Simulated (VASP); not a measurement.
# CaSi2S2 (I4/mmm) in VASP: relaxation of cell and atoms with PBE

Aim: the relaxation of cell and atoms of CaSi2S2 with PBE.

All numbers are computed with VASP 6.6.1; they aren't measurements. Logs are shortened: lines on timing, memory, paths and dates and some standing lists are left out, and cuts for length are marked.

### Step 1. The cell of the first run

The structure is tetragonal, space group I4/mmm (No. 139). Conventional cell: a = 4.299 Å, b = 4.299 Å, c = 10.741 Å, α = 90.00°, β = 90.00°, γ = 90.00°. Ca (site symmetry 4/mmm) has 10 Si at 3.34 to 3.98 Å and 8 S at 3.44 Å and 4 Ca at 4.30 Å within 4.4 Å. Within 3.4 Å of Si (site symmetry 4mm) lie 4 S at 2.51 Å and 1 Si at 2.79 Å and 4 Ca at 3.34 Å. Within 3.3 Å of S (site symmetry -4m2) lie 4 Si at 2.51 Å and 4 S at 3.04 Å.

The cell was generated, and may not be a known phase.

### Step 2. Relaxation of cell and atoms, PBE

Input file INCAR:

```
  PREC = Accurate
  ENCUT = 600
  EDIFF = 1E-6
  ISMEAR = 0
  SIGMA = 0.1
  LREAL = F
  LASPH = T
  NELM = 80
  ALGO = Normal
  ISIF = 3
  LWAVE = F
  LCHARG = F
  GGA = PE
  IBRION = 2
  NSW = 90
  EDIFFG = -0.04
```

Input file KPOINTS:

```
regular mesh
0
Gamma
  6 6 6
```

Input file POSCAR:

```
CaSi2S2
1.0
   -2.1495413500      2.1495413500      5.3705576600
    2.1495413500     -2.1495413500      5.3705576600
    2.1495413500      2.1495413500     -5.3705576600
Ca Si S
1 2 2
Direct
    0.0000000000      0.0000000000      0.0000000000
    0.6297770100      0.6297770100      0.0000000000
    0.3702229900      0.3702229900      0.0000000000
    0.7500000000      0.2500000000      0.5000000000
    0.2500000000      0.7500000000      0.5000000000
```

Potentials or basis: VASP PAW PBE potentials, release 64 (Ca_sv, Si, S).

Started as:

```console
> cat potpaw_PBE.64/Ca_sv/POTCAR potpaw_PBE.64/Si/POTCAR potpaw_PBE.64/S/POTCAR > POTCAR
> mpirun -np 1 vasp_std > vasp.out
```

OUTCAR:

```text
PREC = Accurate
   ENCUT = 600
   EDIFF = 1E-6
   ISMEAR = 0
   LREAL = F
   LASPH = T
   NELM = 80
   ISIF = 3
   GGA = PE
   IBRION = 2
   NSW = 90
   EDIFFG = -0.04

 ion  position               nearest neighbor table
   1  0.000  0.000  0.000-
   2  0.630  0.630  0.000-   5 2.51   4 2.51   4 2.51   5 2.51   3 2.79
   3  0.370  0.370  0.000-   4 2.51   5 2.51   5 2.51   4 2.51   2 2.79
   4  0.750  0.250  0.500-   3 2.51   2 2.51   3 2.51   2 2.51
   5  0.250  0.750  0.500-   3 2.51   2 2.51   3 2.51   2 2.51

  LATTYP: Found a body centered tetragonal cell.
 ALAT       =     4.2990827000
 C/A-ratio  =     2.4984667822

  Lattice vectors:

 A1 = (  -2.1495413500,   2.1495413500,   5.3705576600)
 A2 = (   2.1495413500,  -2.1495413500,   5.3705576600)
 A3 = (   2.1495413500,   2.1495413500,  -5.3705576600)

Analysis of symmetry for initial positions (statically):
=====================================================================
 Subroutine PRICEL returns:
 Original cell was already a primitive cell.

 Routine SETGRP: Setting up the symmetry group for a
 body centered tetragonal supercell.

 Subroutine GETGRP returns: Found 16 space group operations
 (whereof 16 operations were pure point group operations)
 out of a pool of 16 trial point group operations.

The static configuration has the point symmetry D_4h.

Analysis of symmetry for dynamics (positions and initial velocities):
=====================================================================
 Subroutine PRICEL returns:
 Original cell was already a primitive cell.

 Routine SETGRP: Setting up the symmetry group for a
 body centered tetragonal supercell.

 Subroutine GETGRP returns: Found 16 space group operations
 (whereof 16 operations were pure point group operations)
 out of a pool of 16 trial point group operations.

The dynamic configuration has the point symmetry D_4h.

 Subroutine INISYM returns: Found 16 space group operations
 (whereof 16 operations are pure point group operations),
 and found     1 'primitive' translations

----------------------------------------------------------------------------------------

                                     Primitive cell

  volume of cell :      99.2592

  direct lattice vectors                    reciprocal lattice vectors
    -2.149541350  2.149541350  5.370557660     0.000000000  0.232607761  0.093100201
     2.149541350 -2.149541350  5.370557660     0.232607761  0.000000000  0.093100201
     2.149541350  2.149541350 -5.370557660     0.232607761  0.232607761  0.000000000

  length of vectors
     6.171219135  6.171219135  6.171219135     0.250547436  0.250547436  0.328957050

  position of ions in fractional coordinates (direct lattice)
     0.000000000  0.000000000  0.000000000
     0.629777010  0.629777010  0.000000000
     0.370222990  0.370222990  0.000000000
     0.750000000  0.250000000  0.500000000
     0.250000000  0.750000000  0.500000000

  ion indices of the primitive-cell ions
   primitive index   ion index
                 1           1
                 2           2
                 3           3
                 4           4
                 5           5

----------------------------------------------------------------------------------------

 KPOINTS: regular mesh

Automatic generation of k-mesh.
 Grid dimensions read from file:
 generate k-points for:    6    6    6

 Generating k-lattice:

  Cartesian coordinates                     Fractional coordinates (reciprocal lattice)
     0.000000000  0.038767960  0.015516700     0.166666667  0.000000000 -0.000000000
     0.038767960  0.000000000  0.015516700     0.000000000  0.166666667 -0.000000000
     0.038767960  0.038767960  0.000000000     0.000000000  0.000000000  0.166666667

  Length of vectors
     0.041757906  0.041757906  0.054826175

  Shift w.r.t. Gamma in fractional coordinates (k-lattice)
     0.000000000  0.000000000  0.000000000

 Subroutine IBZKPT returns following result:
 ===========================================

 Found     30 irreducible k-points:

 Following reciprocal coordinates:
            Coordinates               Weight
  0.000000  0.000000  0.000000      1.000000
  0.166667  0.000000 -0.000000      8.000000
  0.333333  0.000000 -0.000000      8.000000
  0.500000  0.000000 -0.000000      4.000000
  0.166667  0.166667 -0.000000      8.000000
  0.333333  0.166667 -0.000000     16.000000
[... 16 lines left out ...]
 -0.333333 -0.333333  0.166667      8.000000
 -0.166667 -0.333333  0.166667      8.000000
 [... further k-points ...]
   k-points           NKPTS =     30   k-points in BZ     NKDIM =     30   number of bands    NBANDS=     19
   number of dos      NEDOS =    301   number of ions     NIONS =      5
   total plane-waves  NPLWV = 125000
   dimension x,y,z NGX =    50 NGY =   50 NGZ =   50
   dimension x,y,z NGXF=   100 NGYF=  100 NGZF=  100
   ions per type =               1   2   2
   NGX,Y,Z   is equivalent  to a cutoff of  13.47, 13.47, 13.47 a.u.
   NGXF,Y,Z  is equivalent  to a cutoff of  26.94, 26.94, 26.94 a.u.
 SYSTEM =  unknown system
   PREC   = accura    normal or accurate (medium, high low for compatibility)
   ISTART =      0    job   : 0-new  1-cont  2-samecut
   ICHARG =      2    charge: 1-file 2-atom 10-const
   ISPIN  =      1    spin polarized calculation?
   LNONCOLLINEAR =      F non collinear calculations
   LSORBIT =      F    spin-orbit coupling
   LASPH  =      T    aspherical Exc in radial PAW
   ENCUT  =  600.0 eV  44.10 Ry    6.64 a.u.  12.33 12.33 12.33*2*pi/ulx,y,z
   NELM   =     80;   NELMIN=  2; NELMDL= -5     # of ELM steps
   EDIFF  = 0.1E-05   stopping-criterion for ELM
   LREAL  =      F    real-space projection
   EDIFFG = -.4E-01   stopping-criterion for IOM
   NSW    =     90    number of steps for IOM
   IBRION =      2    ionic relax: 0-MD 1-quasi-New 2-CG
   NFREE  =      1    steps in history (QN), initial steepest desc. (CG)
   ISIF   =      3    stress and relaxation
   ISYM   =      2    0-nonsym 1-usesym 2-fastsym
   POTIM  = 0.5000    time-step for ionic-motion
   TEBEG  =    0.0;   TEEND  =   0.0 temperature during run
   PSTRESS=    0.0 pullay stress
   NELECT =      30.0000    total number of electrons
   NUPDOWN=      -1.0000    fix difference up-down
   EMIN   =  10.00;   EMAX   =-10.00  energy-range for DOS
   EFERMI =   0.00;   METHOD = LEGACY
   ISMEAR =     0;   SIGMA  =   0.10  broadening in eV -4-tet -1-fermi 0-gaus
   EFERMI_NEDOS =   21; number of points for ismear=-14 and -15
   IALGO  =     38    algorithm
   IMIX   =      4    mixing-type and parameters
     AMIX     =   0.40;   BMIX     =  1.00
     AMIX_MAG =   1.60;   BMIX_MAG =  1.00
  volume/ion in A,a.u.               =      19.85       133.97
  Fermi-wavevector in a.u.,A,eV,Ry     =   1.098647  2.076142 16.422581  1.207026
  Thomas-Fermi vector in A             =   2.235028
   LORBIT       =      0    0 simple, 1 ext, 2 COOP (PROOUT), +10 PAW based schemes
   GGA     = PE    functional components
   LHFCALC =     F    Hartree Fock is set to
   AEXX    =    0.0000 exact exchange contribution
   IVDW    =     0    specifies the selected vdW correction
   LEPSILON=     F    determine dielectric tensor
   LRPA    =     F    only Hartree local field effects (RPA)
 conjugate gradient relaxation of ions
 non-spin polarized calculation
 Gauss-broadening in eV      SIGMA  =   0.10
  energy-cutoff  :      600.00
  volume of cell :       99.26
 maximum number of plane-waves:      3337
 NGX is ok and might be reduce to    50

--------------------------------------- Ionic step        1  -------------------------------------------

 number of electron      29.9999998 magnetization

 Free energy of the ion-electron system (eV)
  ---------------------------------------------------
  ext. energy  EPLUGINS =         0.00000000
  ---------------------------------------------------
  free energy    TOTEN  =       -21.05048592 eV

  energy without entropy =      -21.03402709  energy(sigma->0) =      -21.04225651

------------------------ aborting loop because EDIFF is reached ----------------------------------------

  FORCE on cell =-STRESS in cart. coord.  units (eV):
  Direction    XX          YY          ZZ          XY          YZ          ZX
  --------------------------------------------------------------------------------------
  -------------------------------------------------------------------------------------
  Total        2.6596263      2.6596263     -3.2355449      0.0000000     -0.0000000      0.0000000
  in kB       42.9299339     42.9299339    -52.2260323      0.0000000     -0.0000000      0.0000000
  external PRESSURE =      11.2112785 kB  Pullay stress =       0.0000000 kB
[... 98 lines left out ...]
  FREE ENERGIE OF THE ION-ELECTRON SYSTEM (eV)
  ---------------------------------------------------
  free  energy   TOTEN  =       -21.8129473051 eV

  energy  without entropy=      -21.7913658456  energy(sigma->0) =      -21.80215658

[... ionic steps 4 to 8 ...]

--------------------------------------- Ionic step        9  -------------------------------------------

 number of electron      30.0000001 magnetization

------------------------ aborting loop because EDIFF is reached ----------------------------------------
[... 73 lines left out ...]
--------------------------------------- Ionic step       11  -------------------------------------------

 number of electron      30.0000000 magnetization

 Free energy of the ion-electron system (eV)
  ---------------------------------------------------
  ext. energy  EPLUGINS =         0.00000000
  ---------------------------------------------------
  free energy    TOTEN  =       -22.39672368 eV

  energy without entropy =      -22.38852973  energy(sigma->0) =      -22.39262670

 E-fermi :   6.2051     XC(G=0):  -9.6956

 val. band max:        6.1515486781   @ k =  -0.1667   0.1667   0.1667
 cond. band min:       6.2157116255   @ k =   0.5000   0.0000  -0.0000
 fundamental gap:      0.0641629474
 Fermi energy:         6.2050741190

 k-point     1 :       0.0000    0.0000    0.0000
  band No.  band energies     occupation
      1     -35.4956      2.00000
      2     -16.5495      2.00000
      3     -16.5495      2.00000
      4     -16.5060      2.00000
      5      -8.5093      2.00000
      6      -6.6203      2.00000
[... 505 lines left out ...]
      6      -6.8212      2.00000
[... 11 lines left out ...]
     18       8.1699      0.00000
     19       8.3639      0.00000

 [... further k-points ...]

------------------------ aborting loop because EDIFF is reached ----------------------------------------

  FORCE on cell =-STRESS in cart. coord.  units (eV):
  Direction    XX          YY          ZZ          XY          YZ          ZX
  --------------------------------------------------------------------------------------
  -------------------------------------------------------------------------------------
  Total        0.0227781      0.0227781      0.0288435      0.0000000     -0.0000000      0.0000000
  in kB        0.3547114      0.3547114      0.4491637      0.0000000     -0.0000000      0.0000000
  external PRESSURE =       0.3861955 kB  Pullay stress =       0.0000000 kB
[... 20 lines left out ...]
  FREE ENERGIE OF THE ION-ELECTRON SYSTEM (eV)
  ---------------------------------------------------
  free  energy   TOTEN  =       -22.3967236785 eV

  energy  without entropy=      -22.3885297262  energy(sigma->0) =      -22.39262670

 reached required accuracy - stopping structural energy minimisation
```

Run time: 17 min. Hardware: 1 thread of Intel Xeon Platinum 8488C (Sapphire Rapids), shared host; peak memory 0.43 GiB.

What came out:

```
Free energy                           : -22.3967 eV
Relaxed volume                        : 20.58 Å³/atom
Relaxed cell                          : a = 5.375 Å, b = 5.375 Å, c = 5.375 Å, α = 123.75°, β = 123.75°, γ = 83.61°
Space group after relaxing (to 0.1 Å) : I4/mmm (No. 139)
Energy gained by relaxing             : 269.2 meV/atom
Ionic steps                           : 11
Pressure after relaxing               : 0.0 GPa
Largest force after relaxing          : 0.015 eV/Å
Band gap on the k mesh                : zero (bands 15 and 16 overlap by 0.35 eV)
```

Forces in eV/Å, atoms in the order of the input:
```
Ca   0.000  0.000  0.000
Si   0.000  0.000  0.015
Si   0.000  0.000 -0.015
S    0.000  0.000  0.000
S    0.000  0.000  0.000
```

The path:
```tsv
step	energy change (eV)	largest force (eV/Å)	pressure (GPa)	volume (Å³)
1	0.0000	0.4582	1.12	99.26
2	-0.2343	0.3534	-0.25	101.16
3	-0.7625	0.3684	-2.03	105.61
4	-0.5300	0.5469	0.21	107.81
5	-0.8862	0.6480	-2.41	106.66
6	-1.1652	1.2570	-2.48	108.10
7	-1.2600	0.0933	0.17	103.37
8	-1.2977	0.4996	-0.86	104.87
9	-1.3452	0.0625	0.09	102.74
10	-1.3455	0.0878	0.00	102.90
11	-1.3462	0.0150	0.04	102.89
```

Final structure:
```
CELL_PARAMETERS angstrom
-2.53370 2.53370 4.00667
2.53370 -2.53370 4.00667
2.53370 2.53370 -4.00667
ATOMIC_POSITIONS crystal
Ca 0.00000 0.00000 0.00000
Si 0.65618 0.65618 0.00000
Si 0.34382 0.34382 0.00000
S 0.75000 0.25000 0.50000
S 0.25000 0.75000 0.50000
```

Levels at points of the mesh, in eV from the Fermi level:
```
           k point  band 12  band 13  band 14  band 15  band 16  band 17  band 18  band 19
(0.00, 0.00, 0.00)    -3.91    -3.91    -2.95    -2.35     0.15     0.15     1.32     2.50
(0.50, 0.00, 0.00)    -4.55    -2.70    -1.21     0.01     0.61     0.90     1.66     2.87
(0.50, 0.50, 0.00)    -2.71    -2.46    -0.40     0.23     0.40     1.00     1.04     1.32
(0.50, 0.50, 0.50)    -3.57    -3.57    -2.40    -1.63     2.21     2.21     2.49     2.49
```

The gap in the log of VASP goes by the Fermi energy; the results here count the filled bands.